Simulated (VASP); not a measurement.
Set up this calculation in VASP 6.6.1, as the native input.

```
Task                   : single point
Functional             : PBE
Potentials or basis    : VASP PAW PBE potentials, release 64 (Cs_sv, Br)
Cutoff                 : 520 eV
k mesh                 : 6 × 6 × 6
Occupations            : gaussian, width 0.02 eV
Spin                   : no spin polarisation
Dipole correction      : no
Further INCAR settings : ALGO = Normal; EDIFF = 1e-06; NBANDS = 15
```

The structure of CsBr lies in POSCAR:

```
CsBr
1.0
    4.5045431400     -0.0285447600     -0.1285800000
   -0.0285447600      4.3847923000      0.0203156400
   -0.1285800000      0.0203156400      4.2700132200
Cs Br
1 1
Direct
    0.0210359309      0.0073728418      0.0068922072
    0.4789640691      0.4926271582      0.4931077928
```

This cell differs from its parent crystal: atoms moved at random and the cell strained at random.

The input as run:

INCAR

```
  PREC = Accurate
  ENCUT = 520
  EDIFF = 1E-6
  ISMEAR = 0
  SIGMA = 0.02
  LREAL = F
  LASPH = T
  NELM = 100
  ALGO = Normal
  ISIF = 2
  LWAVE = F
  LCHARG = F
  GGA = PE
  NBANDS = 15
```

KPOINTS

```
regular mesh
0
Gamma
  6 6 6
```

Potentials or basis: VASP PAW PBE potentials, release 64 (Cs_sv, Br).

Command:

```bash
$ cat potpaw_PBE.64/Cs_sv/POTCAR potpaw_PBE.64/Br/POTCAR > POTCAR
$ mpirun -np 1 vasp_std > vasp.out
```

It gave:

```json
{
 "Pressure": "0.3 GPa",
 "Largest force": "0.165 eV/Å",
 "Band gap on the k mesh": "4.16 eV, indirect (least direct gap 4.17 eV)"
}
```

Caveat: the cell differs from its parent crystal (atoms moved at random and the cell strained at random); spin-orbit coupling is left out, which moves the levels of the heavy elements.

It took 2.2 min on 1 thread of AMD EPYC 7R13 Processor (Zen 3), on a shared host, peak memory 0.25 GiB.
